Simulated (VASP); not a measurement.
# PtSeS4 (P-3m1) in VASP: notebook, part 2 of 2

VASP 6.6.1.

**3. Relaxation of shape and atoms at fixed volume, PBE (23.31 Å³/atom)**

This run uses another cell than the first one, of 23.31 Å³/atom.

INCAR reads:

```
SYSTEM = PtSeS4
ALGO = Normal
EDIFF = 1E-7
EDIFFG = -0.01
ENCUT = 500
GGA = PE
GGA_COMPAT = .False.
IBRION = 2
ISIF = 4
ISMEAR = 0
LASPH = .True.
LCHARG = .False.
LREAL = .False.
LWAVE = .False.
NELM = 120
NELMIN = 4
NSW = 50
PREC = Accurate
SIGMA = 0.02
```

KPOINTS reads:

```
k-points
0
Gamma
  12 12 2
  0 0 0
```

POSCAR reads:

```
PtSeS4
1.0
    3.5427853900      0.0000000000      0.0000000000
   -1.7713926950      3.0681421479      0.0000000000
    0.0000000000      0.0000000000     12.8656666948
Pt Se S
1 1 4
Direct
    0.0000000000      0.0000000000      0.5000000000
    0.0000000000      0.0000000000      0.0000000000
    0.6666666667      0.3333333333      0.5943330252
    0.6666666667      0.3333333333      0.1125960051
    0.3333333333      0.6666666667      0.8874039949
    0.3333333333      0.6666666667      0.4056669748
```

Potentials or basis: VASP PAW PBE potentials, release 64 (Pt, Se, S).

Launch:

```
> cat potpaw_PBE.64/Pt/POTCAR potpaw_PBE.64/Se/POTCAR potpaw_PBE.64/S/POTCAR > POTCAR
> mpirun -np 1 vasp_std > vasp.out
```

OUTCAR:

```text
SYSTEM = PtSeS4
   EDIFF = 1E-7
   EDIFFG = -0.01
   ENCUT = 500
   GGA = PE
   IBRION = 2
   ISIF = 4
   ISMEAR = 0
   LASPH = .True.
   LREAL = .False.
   NELM = 120
   NELMIN = 4
   NSW = 50
   PREC = Accurate

 ion  position               nearest neighbor table
   1  0.000  0.000  0.500-   3 2.38   6 2.38   3 2.38   6 2.38   3 2.38   6 2.38
   2  0.000  0.000  0.000-   4 2.51   5 2.51   4 2.51   5 2.51   4 2.51   5 2.51
   3  0.667  0.333  0.594-   1 2.38   1 2.38   1 2.38
   4  0.667  0.333  0.113-   2 2.51   2 2.51   2 2.51
   5  0.333  0.667  0.887-   2 2.51   2 2.51   2 2.51
   6  0.333  0.667  0.406-   1 2.38   1 2.38   1 2.38

  LATTYP: Found a hexagonal cell.
 ALAT       =     3.5427853900
 C/A-ratio  =     3.6315117283

  Lattice vectors:

 A1 = (   3.5427853900,   0.0000000000,   0.0000000000)
 A2 = (  -1.7713926950,   3.0681421479,   0.0000000000)
 A3 = (   0.0000000000,   0.0000000000,  12.8656666948)

Analysis of symmetry for initial positions (statically):
=====================================================================
 Subroutine PRICEL returns:
 Original cell was already a primitive cell.

 Routine SETGRP: Setting up the symmetry group for a
 hexagonal supercell.
[... 183 lines left out ...]
  --------------------------------------------------------------------------------------
  -------------------------------------------------------------------------------------
  Total        2.3122325      2.3122325      1.6752572     -0.0000000      0.0000000      0.0000000
  in kB       26.4904579     26.4904579     19.1928493     -0.0000000      0.0000000      0.0000000
  external PRESSURE =      24.0579217 kB  Pullay stress =       0.0000000 kB
[... 267 lines left out ...]
--------------------------------------- Ionic step        8  -------------------------------------------

 number of electron      39.9999998 magnetization

 Free energy of the ion-electron system (eV)
  ---------------------------------------------------
  ext. energy  EPLUGINS =         0.00000000
  ---------------------------------------------------
  free energy    TOTEN  =       -26.33164832 eV

  energy without entropy =      -26.33164832  energy(sigma->0) =      -26.33164832

 E-fermi :   3.4418     XC(G=0):  -9.0577

 val. band max:        3.3253858105   @ k =   0.0833   0.0833   0.0000
 cond. band min:       4.1980097901   @ k =   0.0000   0.0000   0.5000
 fundamental gap:      0.8726239796
 Fermi energy:         3.4417799286

 k-point     1 :       0.0000    0.0000    0.0000
  band No.  band energies     occupation
      1     -13.0928      2.00000
      2     -10.9316      2.00000
      3      -9.2824      2.00000
      4      -8.7071      2.00000
      5      -5.7625      2.00000
      6      -2.4832      2.00000
[... 637 lines left out ...]
     23       5.8489      0.00000
     24       6.0087      0.00000

 [... further k-points ...]

------------------------ aborting loop because EDIFF is reached ----------------------------------------

  FORCE on cell =-STRESS in cart. coord.  units (eV):
  Direction    XX          YY          ZZ          XY          YZ          ZX
  --------------------------------------------------------------------------------------
  -------------------------------------------------------------------------------------
  Total        0.0632154      0.0632154      0.0699687      0.0000000      0.0000000     -0.0000000
  in kB        0.7242375      0.7242375      0.8016074      0.0000000      0.0000000     -0.0000000
  external PRESSURE =       0.7500275 kB  Pullay stress =       0.0000000 kB
[... 21 lines left out ...]
  FREE ENERGIE OF THE ION-ELECTRON SYSTEM (eV)
  ---------------------------------------------------
  free  energy   TOTEN  =       -26.3316483150 eV

  energy  without entropy=      -26.3316483150  energy(sigma->0) =      -26.33164832

 reached required accuracy - stopping structural energy minimisation
```

It took 13 min on 1 thread of Oxide Virtual Turin-like, shared host; peak memory 0.31 GiB.

What came out:

- Free energy: -26.3316 eV
- Energy gained by relaxing: 4.7 meV/atom
- Ionic steps: 8
- Pressure after relaxing: 0.1 GPa
- Band gap on the k mesh: 0.87 eV (least direct gap 1.35 eV)

Forces in eV/Å, atoms in the order of the input:
```
Pt   0.000  0.000  0.000
Se   0.000  0.000  0.000
S    0.000  0.000  0.000
S    0.000  0.000  0.002
S    0.000  0.000 -0.002
S    0.000  0.000  0.000
```

The path:
```csv
step,energy change (eV),largest force (eV/Å),pressure (GPa),volume (Å³)
1,0.0000,0.3823,2.41,139.85
2,-0.0168,0.1594,1.48,139.85
3,-0.0231,0.1223,0.38,139.85
4,-0.0231,0.1002,0.47,139.85
5,-0.0265,0.0569,0.30,139.85
6,-0.0280,0.0151,0.06,139.85
7,-0.0280,0.0178,0.09,139.85
8,-0.0280,0.0025,0.08,139.85
```

Final structure:
```
Pt Se S
1.0
     3.57494    0.00000    0.00000
    -1.78747    3.09599    0.00000
     0.00000    0.00000   12.63527
Pt Se S
1 1 4
Direct
  0.00000 0.00000 0.50000
  0.00000 0.00000 0.00000
  0.66667 0.33333 0.59695
  0.66667 0.33333 0.11576
  0.33333 0.66667 0.88424
  0.33333 0.66667 0.40305
```

Caveat: spin-orbit coupling is left out, which moves the levels of the heavy elements; this functional lacks dispersion, which binds layers or chains, so the pressure and a relaxed spacing across them are unreliable.
